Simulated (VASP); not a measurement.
**Zn2PbF: single point with PBE**

Crystal: Zn2PbF.

```xyz
4
Lattice="3.7555 0.0000 0.0000 0.0000 3.7555 0.0000 0.0000 0.0000 5.6916" Properties=species:S:1:pos:R:3 pbc="T T T"
Zn    1.8777    1.8777    0.0000
Zn    0.0000    0.0000    0.0000
Pb    1.8777    1.8777    2.8458
F     0.0000    0.0000    2.8458
```

The cell was generated, and may not be a known phase.

- Program: VASP 6.6.1
- Task: single point
- Functional: PBE
- Potentials or basis: VASP PAW PBE potentials, release 64 (Zn, Pb_d, F)
- Cutoff: 520 eV
- k mesh: 4 × 4 × 4
- Occupations: gaussian, width 0.1 eV
- Spin: no spin polarisation
- Dipole correction: no
- Further INCAR settings: ALGO = Normal; EDIFF = 1e-07; NBANDS = 30

```json
{
 "Pressure": "0.0 GPa",
 "Band gap on the k mesh": "zero (an odd number of electrons rules out a gap without spin polarisation)"
}
```

Stress tensor (GPa, compression positive):
```
-0.12  0.00  0.00
 0.00 -0.12  0.00
 0.00  0.00  0.18
```

Levels at points of the mesh, in eV from the Fermi level:
| k point | band 20 | band 21 | band 22 | band 23 | band 24 | band 25 |
| --- | --- | --- | --- | --- | --- | --- |
| (0.00, 0.00, 0.00) | -5.71 | -5.01 | -1.88 | 2.37 | 2.37 | 4.56 |
| (0.50, 0.00, 0.00) | -4.39 | -4.26 | -2.51 | -1.40 | 0.40 | 3.39 |
| (0.50, 0.50, 0.00) | -5.21 | -1.37 | -1.37 | -0.97 | -0.44 | -0.24 |
| (0.00, 0.00, 0.50) | -5.67 | -4.46 | 1.87 | 1.92 | 2.86 | 2.86 |
| (0.50, 0.00, 0.50) | -5.03 | -3.93 | -3.10 | -1.02 | 3.63 | 3.94 |
| (0.50, 0.50, 0.50) | -5.13 | -2.60 | -1.24 | -1.24 | -0.46 | 1.60 |

It took 34 s on 1 thread of Intel Xeon 8481C (shared host), peak memory 0.2 GiB.

Caveat: the k points lie up to 0.42 Å⁻¹ apart, too coarse for converged energies and pressures of a metal; spin-orbit coupling is left out, which moves the levels of the heavy elements.
